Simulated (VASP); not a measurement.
# GeSe in VASP: a series of runs

The runs below take GeSe through single point, with PBE.

Program: VASP 6.6.1. These are calculated values, not measurements. Logs are shortened: lines on timing, memory, paths and dates and some standing lists are left out, and cuts for length are marked.

### 1 The cell of the first run

The cell holds a slab with vacuum, 4 atoms: a = 4.727 Å, b = 3.729 Å, c = 28.590 Å, α = 90.00°, β = 90.00°, γ = 90.00°.

### 2 Single point, PBE (uniaxial y strain -1.0%)

The input, INCAR:

```
SYSTEM = GeSe
  PREC = Accurate
  ENCUT = 410
  EDIFF = 1E-6
  ISMEAR = -1
  SIGMA = 0.02
  LREAL = .False.
  LASPH = .True.
  NELM = 120
  ALGO = Normal
  ISIF = 2
  LWAVE = .False.
  LCHARG = .False.
  LDIPOL = .True.
  IDIPOL = 3
  DIPOL = 0.5 0.5 0.332
  GGA = PE
  NBANDS = 28
  GGA_COMPAT = .False.
  NELMDL = -8
```

The input, KPOINTS:

```
regular mesh
0
Gamma
  6 8 1
  0 0 0
```

The input, POSCAR:

```
GeSe
1.0
    4.7269959355      0.0000000000      0.0000000000
    0.0000000000      3.7290138641      0.0000000000
    0.0000000000      0.0000000000     28.5898018004
Ge Se
2 2
Direct
    0.1167748680      0.0000000000      0.3779414339
    0.6167748680      0.5000000000      0.2866312040
    0.4832251320      0.5000000000      0.3724714354
   -0.0167748680      0.0000000000      0.2921012025
```

Potentials or basis: VASP PAW PBE potentials, release 64 (Ge_d, Se).

Command:

```console
$ cat potpaw_PBE.64/Ge_d/POTCAR potpaw_PBE.64/Se/POTCAR > POTCAR
$ mpirun -np 1 vasp_std > vasp.out
```

OUTCAR:

```text
SYSTEM = GeSe
   PREC = Accurate
   ENCUT = 410
   EDIFF = 1E-6
   ISMEAR = -1
   LREAL = .False.
   LASPH = .True.
   NELM = 120
   ISIF = 2
   GGA = PE
   NELMDL = -8

 ion  position               nearest neighbor table
   1  0.117  0.000  0.378-   4 2.53   3 2.55   3 2.55
   2  0.617  0.500  0.287-   3 2.53   4 2.55   4 2.55
   3  0.483  0.500  0.372-   2 2.53   1 2.55   1 2.55
   4  0.983  0.000  0.292-   1 2.53   2 2.55   2 2.55

  LATTYP: Found a simple orthorhombic cell.
 ALAT       =     3.7290138641
 B/A-ratio  =     1.2676262700
 C/A-ratio  =     7.6668531795

  Lattice vectors:

 A1 = (   0.0000000000,  -3.7290138641,   0.0000000000)
 A2 = (   4.7269959355,   0.0000000000,   0.0000000000)
 A3 = (   0.0000000000,   0.0000000000,  28.5898018004)

Analysis of symmetry for initial positions (statically):
=====================================================================
 Subroutine PRICEL returns:
 Original cell was already a primitive cell.

 Routine SETGRP: Setting up the symmetry group for a
 simple orthorhombic supercell.

 Subroutine GETGRP returns: Found  4 space group operations
 (whereof  2 operations were pure point group operations)
 out of a pool of  8 trial point group operations.

The static configuration has the point symmetry C_1h.
 The point group associated with its full space group is C_2v.

Analysis of symmetry for dynamics (positions and initial velocities):
=====================================================================
 Subroutine PRICEL returns:
 Original cell was already a primitive cell.

 Routine SETGRP: Setting up the symmetry group for a
 simple orthorhombic supercell.

 Subroutine GETGRP returns: Found  4 space group operations
 (whereof  2 operations were pure point group operations)
 out of a pool of  8 trial point group operations.

The dynamic configuration has the point symmetry C_1h.
 The point group associated with its full space group is C_2v.

 Subroutine INISYM returns: Found  4 space group operations
 (whereof  2 operations are pure point group operations),
 and found     1 'primitive' translations

----------------------------------------------------------------------------------------

                                     Primitive cell

  volume of cell :     503.9534

  direct lattice vectors                    reciprocal lattice vectors
     4.726995935  0.000000000  0.000000000     0.211550848  0.000000000  0.000000000
     0.000000000  3.729013864  0.000000000     0.000000000  0.268167413  0.000000000
     0.000000000  0.000000000 28.589801800     0.000000000  0.000000000  0.034977507

  length of vectors
     4.726995935  3.729013864 28.589801800     0.211550848  0.268167413  0.034977507

  position of ions in fractional coordinates (direct lattice)
     0.116774868  0.000000000  0.377941434
     0.616774868  0.500000000  0.286631204
     0.483225132  0.500000000  0.372471435
     0.983225132  0.000000000  0.292101202

  ion indices of the primitive-cell ions
   primitive index   ion index
                 1           1
                 2           2
                 3           3
                 4           4

----------------------------------------------------------------------------------------

 KPOINTS: regular mesh

Automatic generation of k-mesh.
 Grid dimensions read from file:
 generate k-points for:    6    8    1

 Generating k-lattice:

  Cartesian coordinates                     Fractional coordinates (reciprocal lattice)
     0.035258475  0.000000000  0.000000000     0.166666667  0.000000000  0.000000000
     0.000000000  0.033520927  0.000000000     0.000000000  0.125000000  0.000000000
     0.000000000  0.000000000  0.034977507     0.000000000  0.000000000  1.000000000

  Length of vectors
     0.035258475  0.033520927  0.034977507

  Shift w.r.t. Gamma in fractional coordinates (k-lattice)
     0.000000000  0.000000000  0.000000000

 Subroutine IBZKPT returns following result:
 ===========================================

 Found     20 irreducible k-points:

 Following reciprocal coordinates:
            Coordinates               Weight
  0.000000  0.000000  0.000000      1.000000
  0.166667  0.000000  0.000000      2.000000
  0.333333  0.000000  0.000000      2.000000
  0.500000  0.000000  0.000000      1.000000
  0.000000  0.125000  0.000000      2.000000
  0.166667  0.125000  0.000000      4.000000
[... 12 lines left out ...]
  0.333333  0.500000  0.000000      2.000000
  0.500000  0.500000  0.000000      1.000000
   k-points           NKPTS =     20   k-points in BZ     NKDIM =     20   number of bands    NBANDS=     28
   number of dos      NEDOS =    301   number of ions     NIONS =      4
   total plane-waves  NPLWV = 172032
   dimension x,y,z NGX =    32 NGY =   28 NGZ =  192
   dimension x,y,z NGXF=    64 NGYF=   56 NGZF=  384
   ions per type =               2   2
   NGX,Y,Z   is equivalent  to a cutoff of  11.25, 12.48, 11.16 a.u.
   NGXF,Y,Z  is equivalent  to a cutoff of  22.51, 24.97, 22.33 a.u.
 SYSTEM =  GeSe
   PREC   = accura    normal or accurate (medium, high low for compatibility)
   ISTART =      0    job   : 0-new  1-cont  2-samecut
   ICHARG =      2    charge: 1-file 2-atom 10-const
   ISPIN  =      1    spin polarized calculation?
   LNONCOLLINEAR =      F non collinear calculations
   LSORBIT =      F    spin-orbit coupling
   LASPH  =      T    aspherical Exc in radial PAW
   ENCUT  =  410.0 eV  30.13 Ry    5.49 a.u.   7.80  6.16 47.20*2*pi/ulx,y,z
   NELM   =    120;   NELMIN=  2; NELMDL= -8     # of ELM steps
   EDIFF  = 0.1E-05   stopping-criterion for ELM
   LREAL  =      F    real-space projection
   EDIFFG = 0.1E-04   stopping-criterion for IOM
   NSW    =      0    number of steps for IOM
   IBRION =     -1    ionic relax: 0-MD 1-quasi-New 2-CG
   NFREE  =      0    steps in history (QN), initial steepest desc. (CG)
   ISIF   =      2    stress and relaxation
   ISYM   =      2    0-nonsym 1-usesym 2-fastsym
   POTIM  = 0.5000    time-step for ionic-motion
   TEBEG  =    0.0;   TEEND  =   0.0 temperature during run
   PSTRESS=    0.0 pullay stress
   NELECT =      40.0000    total number of electrons
   NUPDOWN=      -1.0000    fix difference up-down
   EMIN   =  10.00;   EMAX   =-10.00  energy-range for DOS
   EFERMI =   0.00;   METHOD = LEGACY
   ISMEAR =    -1;   SIGMA  =   0.02  broadening in eV -4-tet -1-fermi 0-gaus
   EFERMI_NEDOS =   21; number of points for ismear=-14 and -15
   IALGO  =     38    algorithm
   IMIX   =      4    mixing-type and parameters
     AMIX     =   0.40;   BMIX     =  1.00
     AMIX_MAG =   1.60;   BMIX_MAG =  1.00
  volume/ion in A,a.u.               =     125.99       850.21
  Fermi-wavevector in a.u.,A,eV,Ry     =   0.703555  1.329526  6.734742  0.494990
  Thomas-Fermi vector in A             =   1.788558
   LORBIT       =      0    0 simple, 1 ext, 2 COOP (PROOUT), +10 PAW based schemes
   GGA     = PE    functional components
   LHFCALC =     F    Hartree Fock is set to
   AEXX    =    0.0000 exact exchange contribution
   IVDW    =     0    specifies the selected vdW correction
   LEPSILON=     F    determine dielectric tensor
   LRPA    =     F    only Hartree local field effects (RPA)
 non-spin polarized calculation
  energy-cutoff  :      410.00
  volume of cell :      503.95
 maximum number of plane-waves:      9568
 NGX is ok and might be reduce to    32
   NGX = 15   NGY = 13   NGZ = 95

 dipolmoment           0.000000      0.000000     -0.000092 electrons x Angstroem

 number of electron      39.9999996 magnetization

 dipolmoment           0.000000      0.000000      0.000000 electrons x Angstroem

 Free energy of the ion-electron system (eV)
  ---------------------------------------------------
  ext. energy  EPLUGINS =         0.00000000
  ---------------------------------------------------
  free energy    TOTEN  =       -16.76908688 eV

  energy without entropy =      -16.76908688  energy(sigma->0) =      -16.76908688

 E-fermi :  -2.8124     XC(G=0):  -2.2545

 val. band max:       -3.3052011489   @ k =   0.3333   0.0000   0.0000
 cond. band min:      -1.7835982724   @ k =   0.0000   0.3750   0.0000
 fundamental gap:      1.5216028765
 Fermi energy:        -2.8123900244

 k-point     1 :       0.0000    0.0000    0.0000
  band No.  band energies     occupation
      1     -27.4792      2.00000
      2     -27.4737      2.00000
      3     -27.4736      2.00000
      4     -27.4716      2.00000
      5     -27.4393      2.00000
      6     -27.4326      2.00000
[... 20 lines left out ...]
     27       1.7201      0.00000
     28       2.1820      0.00000

 k-point     2 :       0.1667    0.0000    0.0000
  band No.  band energies     occupation
      1     -27.4788      2.00000
      2     -27.4739      2.00000
      3     -27.4737      2.00000
      4     -27.4719      2.00000
      5     -27.4387      2.00000
      6     -27.4329      2.00000
[... 20 lines left out ...]
     27       1.8809      0.00000
     28       2.0627      0.00000

 k-point     3 :       0.3333    0.0000    0.0000
  band No.  band energies     occupation
      1     -27.4777      2.00000
      2     -27.4749      2.00000
      3     -27.4735      2.00000
      4     -27.4725      2.00000
      5     -27.4371      2.00000
      6     -27.4338      2.00000
[... 20 lines left out ...]
     27       2.0018      0.00000
     28       2.3077      0.00000

 k-point     4 :       0.5000    0.0000    0.0000
  band No.  band energies     occupation
      1     -27.4763      2.00000
      2     -27.4763      2.00000
      3     -27.4731      2.00000
      4     -27.4731      2.00000
      5     -27.4353      2.00000
      6     -27.4353      2.00000
[... 20 lines left out ...]
     27       2.7913      0.00000
     28       2.7913      0.00000

 k-point     5 :       0.0000    0.1250    0.0000
  band No.  band energies     occupation
      1     -27.4782      2.00000
      2     -27.4748      2.00000
      3     -27.4722      2.00000
      4     -27.4721      2.00000
      5     -27.4389      2.00000
      6     -27.4327      2.00000
[... 20 lines left out ...]
     27       1.8839      0.00000
     28       1.9306      0.00000

 k-point     6 :       0.1667    0.1250    0.0000
  band No.  band energies     occupation
      1     -27.4779      2.00000
      2     -27.4749      2.00000
      3     -27.4724      2.00000
      4     -27.4723      2.00000
      5     -27.4383      2.00000
      6     -27.4330      2.00000
[... 339 lines left out ...]
      5     -27.4352      2.00000
      6     -27.4352      2.00000
[... 20 lines left out ...]
     27       3.4663      0.00000
     28       3.4663      0.00000

 k-point    18 :       0.1667    0.5000    0.0000
  band No.  band energies     occupation
      1     -27.4805      2.00000
      2     -27.4805      2.00000
      3     -27.4662      2.00000
      4     -27.4662      2.00000
      5     -27.4352      2.00000
      6     -27.4352      2.00000
[... 20 lines left out ...]
     27       3.2939      0.00000
     28       3.2940      0.00000

 k-point    19 :       0.3333    0.5000    0.0000
  band No.  band energies     occupation
      1     -27.4807      2.00000
      2     -27.4807      2.00000
      3     -27.4663      2.00000
      4     -27.4663      2.00000
      5     -27.4353      2.00000
      6     -27.4353      2.00000
[... 20 lines left out ...]
     27       3.0984      0.00000
     28       3.0984      0.00000

 k-point    20 :       0.5000    0.5000    0.0000
  band No.  band energies     occupation
      1     -27.4808      2.00000
      2     -27.4808      2.00000
      3     -27.4663      2.00000
      4     -27.4663      2.00000
      5     -27.4353      2.00000
      6     -27.4353      2.00000
[... 20 lines left out ...]
     27       3.4663      0.00000
     28       3.4663      0.00000

------------------------ aborting loop because EDIFF is reached ----------------------------------------

 vacuum level on the upper side and lower side of the slab       (xc-potential included)        -0.007        -0.007

  FORCE on cell =-STRESS in cart. coord.  units (eV):
  Direction    XX          YY          ZZ          XY          YZ          ZX
  --------------------------------------------------------------------------------------
  -------------------------------------------------------------------------------------
  Total        0.9563484      1.4916165      0.8591000      0.0000000      0.0000000      0.0000000
  in kB        3.0404395      4.7421730      2.7312654      0.0000000      0.0000000      0.0000000
  external PRESSURE =       3.5046260 kB  Pullay stress =       0.0000000 kB

 VOLUME and BASIS-vectors are now :
 -----------------------------------------------------------------------------
  energy-cutoff  :      410.00
  volume of cell :      503.95
      direct lattice vectors                 reciprocal lattice vectors
     4.726995935  0.000000000  0.000000000     0.211550848  0.000000000  0.000000000
     0.000000000  3.729013864  0.000000000     0.000000000  0.268167413  0.000000000
     0.000000000  0.000000000 28.589801800     0.000000000  0.000000000  0.034977507

 POSITION                                       TOTAL-FORCE (eV/Angst)
 -----------------------------------------------------------------------------------
      0.55199      0.00000     10.80527        -0.215728      0.000000      0.189831
      2.91549      1.86451      8.19473        -0.215728      0.000000     -0.189831
      2.28420      1.86451     10.64888         0.215728      0.000000      0.211872
      4.64770      0.00000      8.35112         0.215728      0.000000     -0.211872
 -----------------------------------------------------------------------------------
    total drift:                               -0.000755      0.000000     -0.000170

  FREE ENERGIE OF THE ION-ELECTRON SYSTEM (eV)
  ---------------------------------------------------
  free  energy   TOTEN  =       -16.7690868845 eV

  energy  without entropy=      -16.7690868845  energy(sigma->0) =      -16.76908688

 vacuum level on the upper side and lower side of the slab         1.626         1.626
```

It took 9.2 min on 1 thread of Intel Xeon 8259CL, shared host; peak memory 0.52 GiB.

What came out:

| Property | Result |
| --- | --- |
| Free energy | -16.7691 eV |
| Largest force | 0.302 eV/Å |
| Band gap on the k mesh | 1.52 eV (least direct gap 1.65 eV) |

Forces in eV/Å, atoms in the order of the input:
```
Ge  -0.216  0.000  0.190
Ge  -0.216  0.000 -0.190
Se   0.216  0.000  0.212
Se   0.216  0.000 -0.212
```

Caveat: the cell differs from its parent crystal (uniaxial y strain -1.0%).

### 3 Single point, PBE

This run uses another cell than the first one.

The input, INCAR:

```
ALGO     = Normal         # electronic algorithm
DIPOL    = 0.5 0.5 0.332
EDIFF    = 1E-6           # SCF threshold, eV
ENCUT    = 410            # plane-wave cutoff, eV
GGA      = PE             # functional
GGA_COMPAT= F            
IDIPOL   = 3            
ISIF     = 2              # what is computed and relaxed
ISMEAR   = -1             # smearing method
LASPH    = T              # aspherical terms in the spheres
LCHARG   = F              # write CHGCAR
LDIPOL   = T            
LREAL    = F              # projectors in reciprocal space
LWAVE    = F              # write WAVECAR
NBANDS   = 28             # bands
NELM     = 120            # most SCF steps
NELMDL   = -8           
PREC     = Accurate       # precision mode
SIGMA    = 0.02           # smearing width, eV
```

The input, KPOINTS:

```
k-points
0
Gamma
  6 8 1
```

The input, POSCAR:

```
GeSe
1.0
    4.7269959355      0.0000000000      0.0000000000
    0.0000000000      3.7666806708      0.0000000000
    0.0000000000      0.0000000000     28.5898018004
Ge Se
2 2
Direct
    0.1173524556      0.0000000000      0.3778433036
    0.6173524556      0.5000000000      0.2867293343
    0.4826475444      0.5000000000      0.3723916333
   -0.0173524556      0.0000000000      0.2921810046
```

Potentials or basis: VASP PAW PBE potentials, release 64 (Ge_d, Se).

Command:

```console
$ cat potpaw_PBE.64/Ge_d/POTCAR potpaw_PBE.64/Se/POTCAR > POTCAR
$ mpirun -np 1 vasp_std > vasp.out
```

Run time: 8.4 min. Hardware: 1 thread of Intel Xeon 8259CL, shared host; peak memory 0.52 GiB.

Results (log left out):

| Quantity | Value |
| --- | --- |
| Free energy | -16.7786 eV |
| Largest force | 0.298 eV/Å |
| Band gap on the k mesh | 1.58 eV (least direct gap 1.69 eV) |

Forces in eV/Å, atoms in the order of the input:
```
Ge  -0.203  0.000  0.194
Ge  -0.203  0.000 -0.194
Se   0.203  0.000  0.218
Se   0.203  0.000 -0.218
```

Levels at points of the mesh, in eV from the valence-band top:
```
           k point  band 17  band 18  band 19  band 20  band 21  band 22  band 23  band 24
(0.00, 0.00, 0.00)    -2.46    -1.33    -1.15    -0.01     1.68     2.82     3.26     4.10
(0.50, 0.00, 0.00)    -1.64    -1.64    -0.33    -0.33     2.08     2.08     3.49     3.49
(0.00, 0.50, 0.00)    -2.06    -2.06    -1.06    -1.06     1.72     1.72     2.61     2.61
(0.50, 0.50, 0.00)    -3.38    -3.38    -1.04    -1.04     3.28     3.28     4.59     4.59
```

### 4 Single point, PBE (uniaxial y strain +1.0%)

The input, INCAR:

```
SYSTEM = GeSe
PREC = Accurate ; ENCUT = 410
EDIFF = 1E-6 ; ISMEAR = -1
SIGMA = 0.02 ; LREAL = .FALSE.
LASPH = .TRUE. ; NELM = 120
ALGO = Normal ; ISIF = 2
LWAVE = .FALSE. ; LCHARG = .TRUE.
LDIPOL = .TRUE. ; IDIPOL = 3
DIPOL = 0.5 0.5 0.332 ; GGA = PE
LELF = .TRUE. ; LVHAR = .TRUE.
LVACPOTAV = .TRUE. ; NBANDS = 28
GGA_COMPAT = .FALSE. ; NELMDL = -8
```

The input, KPOINTS:

```
regular mesh
0
G
  6 8 1
  0 0 0
```

The input, POSCAR:

```
GeSe
1.0
    4.7269959355      0.0000000000      0.0000000000
    0.0000000000      3.8043474775      0.0000000000
    0.0000000000      0.0000000000     28.5898018004
Ge Se
2 2
Direct
    0.1178761981      0.0000000000      0.3777238079
    0.6178761981      0.5000000000      0.2868488300
    0.4821238019      0.5000000000      0.3723776243
   -0.0178761981      0.0000000000      0.2921950136
```

Command:

```console
$ cat potpaw_PBE.64/Ge_d/POTCAR potpaw_PBE.64/Se/POTCAR > POTCAR
$ mpirun -np 1 vasp_std > vasp.out
```

Run time: 9.4 min. Hardware: 1 thread of Intel Xeon 8259CL, shared host; peak memory 0.53 GiB.

It converged, with:

```yaml
Free_energy: -16.7841 eV
Largest_force: 0.289 eV/Å
Band_gap_on_the_k_mesh: 1.63 eV (least direct gap 1.74 eV)
Ionisation_potential_of_the_upper_face: 4.99 eV
```

Forces in eV/Å, atoms in the order of the input:
```
Ge  -0.190  0.000  0.193
Ge  -0.190  0.000 -0.193
Se   0.190  0.000  0.217
Se   0.190  0.000 -0.217
```

Levels at points of the mesh, in eV from the valence-band top:
```tsv
k point	band 16	band 17	band 18	band 19	band 20	band 21	band 22	band 23	band 24	band 25
(0.00, 0.00, 0.00)	-3.16	-2.51	-1.26	-1.19	0.00	1.74	2.75	3.18	4.03	4.51
(0.50, 0.00, 0.00)	-2.29	-1.68	-1.68	-0.36	-0.36	2.03	2.03	3.53	3.53	3.63
(0.00, 0.50, 0.00)	-3.02	-2.03	-2.03	-1.04	-1.04	1.76	1.76	2.64	2.64	3.74
(0.50, 0.50, 0.00)	-3.97	-3.32	-3.32	-1.01	-1.01	3.30	3.30	4.59	4.59	6.05
```

Caveat: the cell differs from its parent crystal (uniaxial y strain +1.0%).

### 5 Summary

| cell | gap on the mesh (eV) | largest force (eV/Å) |
| --- | --- | --- |
| a = 4.727, b = 3.729, c = 28.590 Å, 4 atoms, atomic positions A | 1.52 | 0.30 |
| a = 4.727, b = 3.767, c = 28.590 Å, 4 atoms, atomic positions A | 1.58 | 0.30 |
| a = 4.727, b = 3.804, c = 28.590 Å, 4 atoms, atomic positions B | 1.63 | 0.29 |

Alike in all rows: task single point; level PBE; potentials or basis VASP PAW PBE potentials, release 64 (Ge_d, Se); no spin polarisation; k mesh 6 × 8 × 1; cutoff (eV) 410; smearing fermi-dirac 0.02 eV.

Total energies depend on the potentials used, so only differences within one code and one set of settings carry meaning.
